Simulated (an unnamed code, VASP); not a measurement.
Two plane-wave programs on SnSe

Contents of POSCAR:

```
SnSe
1.0
    4.2860948229      0.0000000000      0.0000000000
    0.0000000000      4.2860948229     -0.1285828447
    0.0000000000     -0.3296954691     10.9898489716
Sn Se
2 2
Direct
    0.5000000000      0.0000000000      0.3713940265
    0.0000000000      0.5000000000      0.6286059735
    0.5000000000      0.0000000000      0.6150878825
    0.0000000000      0.5000000000      0.3849121175
```

The input INCAR.step1:

```
SYSTEM = SnSe
  PREC = Accurate
  ENCUT = 520
  ISMEAR = 0
  SIGMA = 0.05
  LREAL = .False.
  LASPH = .True.
  NELM = 60
  NBANDS = 28
  GGA = PE
  ALGO = Normal
  EDIFF = 1E-4
  LWAVE = .True.
  LCHARG = .False.
```

Contents of INCAR.step2:

```
SYSTEM = SnSe
  PREC = Accurate
  ENCUT = 520
  EDIFF = 1E-6
  ISMEAR = 0
  SIGMA = 0.05
  LREAL = .False.
  LASPH = .True.
  NELM = 60
  ALGO = Normal
  ISIF = 2
  LWAVE = .False.
  LCHARG = .False.
  METAGGA = R2SCAN
  LMIXTAU = .True.
  NBANDS = 28
  ISTART = 1
```

Contents of KPOINTS:

```
regular mesh
0
Gamma
  6 6 4
  0 0 0
```

Input for the unnamed code:

```yaml
crystal:
  lattice:
    - [4.2860948229, 0.0, 0.0]
    - [0.0, 4.2860948229, -0.1285828447]
    - [0.0, -0.3296954691, 10.9898489716]
  atoms:
    - { symbol: Sn, position: [0.5, 0.0, 0.3713940265] }
    - { symbol: Sn, position: [0.0, 0.5, 0.6286059735] }
    - { symbol: Se, position: [0.5, 0.0, 0.6150878825] }
    - { symbol: Se, position: [0.0, 0.5, 0.3849121175] }
basis:
  ecutwfc: 500
kpoints:
  mp_grid: { grid: [6, 6, 4] }
hamiltonian:
  xc: r2scan
scf:
  occupations: { method: gaussian, width: 0.05 }
output:
  forces: true
  stress: true
  eigenvalues: true
```

Change from the starting cell: strain -0.0600 x Voigt [0, 0, 0, 1, 0, 0], atoms carried along.

Alike in both runs: task single point; functional r2SCAN; k mesh 6 × 6 × 4; occupations gaussian, width 0.05 eV; no spin polarisation.

```csv
,VASP,unnamed code
version,VASP 6.6.1,unnamed code
potentials or method,"VASP PAW PBE potentials, release 64 (Sn_d, Se)","scalar-relativistic, plane waves, PAW"
plane-wave cutoff (eV),520,500
valence electrons in the cell,40,60
```

|  | VASP | unnamed code | unnamed code less VASP |
| --- | --- | --- | --- |
| gap on the k mesh at the Fermi level (eV) | 1.75 | 1.76 | +0.006 |
| least direct gap on the mesh (eV) | 1.75 | 1.76 | +0.006 |
| rms of the force components (eV/Å) | 0.087 | 0.087 | -0.0003 |

VASP's potentials were made for PBE, not for r2SCAN. Atom by atom the forces differ by 0.008 eV/Å (rms over components). With one functional, cell and mesh, what is left measures potentials, basis and numerics. VASP's potentials hold 40 valence electrons a cell and the unnamed code's 60, so a difference there can come from the potentials and not from the codes.

How long it took:

- unnamed code: 30 s of wall time on 1 thread of an Intel Xeon Platinum 8488C (Sapphire Rapids), started by `dft run input.yaml --threads 1 --pin off --max-ram 2560MiB --backend cpu --events-out ev --progress --plain --runs-dir out`.

Each time is that of a single run on a host shared with other jobs, which can slow it. A time includes anything else that the run computed. The unnamed code was a development build.
